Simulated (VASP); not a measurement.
Write the native input for VASP 6.6.1 that does the following.

```
Task                   : single point
Functional             : PBE
Potentials or basis    : VASP PAW PBE potentials, release 64 (P, B, Bi_d)
Cutoff                 : 500 eV
k mesh                 : 6 × 6 × 4
Occupations            : fermi-dirac, width 0.02 eV
Spin                   : no spin polarisation
Dipole correction      : no
Further INCAR settings : ALGO = Normal; EDIFF = 1e-06; NBANDS = 21
```

The structure of BiB2P lies in POSCAR:

```
BiB2P
1.0
    3.5008510570      0.0000000000      0.0000000000
    0.0000000000      3.5008510570      0.0000000000
    0.0000000000      0.0000000000      5.0849639769
P B Bi
1 2 1
Direct
    0.0000000000      0.0000000000      0.0000000000
    0.0000000000      0.5000000000      0.7953522901
    0.5000000000      0.0000000000      0.2046477099
    0.5000000000      0.5000000000      0.5000000000
```

The input as run:

INCAR

```
SYSTEM = BiB2P
ALGO = Normal
EDIFF = 1E-6
ENCUT = 500
GGA = PE
GGA_COMPAT = .False.
ISIF = 2
ISMEAR = -1
LASPH = .True.
LCHARG = .True.
LELF = .True.
LREAL = .False.
LVHAR = .True.
LWAVE = .False.
NBANDS = 21
NELM = 120
PREC = Accurate
SIGMA = 0.02
```

KPOINTS

```
k-points
0
Gamma
  6 6 4
  0 0 0
```

Potentials or basis: VASP PAW PBE potentials, release 64 (P, B, Bi_d).

Command:

```console
$ cat potpaw_PBE.64/P/POTCAR potpaw_PBE.64/B/POTCAR potpaw_PBE.64/Bi_d/POTCAR > POTCAR
$ mpirun -np 1 vasp_std > vasp.out
```

Results of the run:

The pressure is 1.2 GPa, the largest force is 0.116 eV/Å and the band gap on the k mesh is zero (bands 13 and 14 overlap by 0.29 eV).

Caveat: spin-orbit coupling is left out, which moves the levels of the heavy elements.

Run time: 31 s on 1 thread of Intel(R) Xeon(R) Processor (Emerald Rapids), with other jobs on the host, peak memory 0.19 GiB.
